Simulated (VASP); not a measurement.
Input of a VASP 6.6.1 run:

The input INCAR:

```
PREC = Accurate
ENCUT = 520
EDIFF = 1E-6
ISMEAR = 0
SIGMA = 0.15
LREAL = F
LASPH = T
NELM = 120
ALGO = Normal
ISIF = 2
LWAVE = F
LCHARG = T
LELF = T
LVHAR = T
NBANDS = 28
GGA_COMPAT = F
```

File KPOINTS:

```
regular mesh
0
Gamma
  6 6 6
```

POSCAR

```
Si8N
1.0
    4.6579848274      2.6892887940      1.8598059153
   -4.6579848274      2.6892887940      1.8598059153
    0.0000000000     -5.3785775880      1.8598059153
Si N
8 1
Direct
    0.0230623328      0.7214165780      0.5253456073
    0.9769376672      0.2785834220      0.4746543927
    0.7155045384      0.7155045384      0.7155045384
    0.2785834220      0.4746543927      0.9769376672
    0.4746543927      0.9769376672      0.2785834220
    0.7214165780      0.5253456073      0.0230623328
    0.2844954616      0.2844954616      0.2844954616
    0.5253456073      0.0230623328      0.7214165780
    0.3214165780     -0.0746543927     -0.9769376672
```

Potentials or basis: VASP PAW LDA potentials, release 64 (Si, N).

Launch:

```console
$ cat potpaw_LDA.64/Si/POTCAR potpaw_LDA.64/N/POTCAR > POTCAR
$ mpirun -np 1 vasp_std > vasp.out
```

Q: What does it give for the band gap on the k mesh?

A: Zero (an odd number of electrons rules out a gap without spin polarisation).

Q: What does it give for the pressure?

A: 20.4 GPa.

Q: Estimate the largest force.

A: 35.174 eV/Å.

Forces on the atoms (eV/Å):
```
Si    0.012  -0.146   0.650
Si    0.560  -0.371   0.236
Si    0.342   0.256  -0.217
Si    0.706  -0.346  -0.810
Si   14.497 -21.746  23.541
Si   -0.015   0.105   0.082
Si   -0.940   0.620  -0.449
Si   -0.720  -0.451  -0.409
N   -14.442  22.077 -22.623
```

Caveat: an odd number of electrons without spin polarisation forces a metal; a magnetic or distorted state may lie lower.

The LDA single point behind this (9 atoms in its input) needed 10 min (wall time) on one MPI rank of virtual AMD Turin. The host was shared with other jobs, which can slow a run.
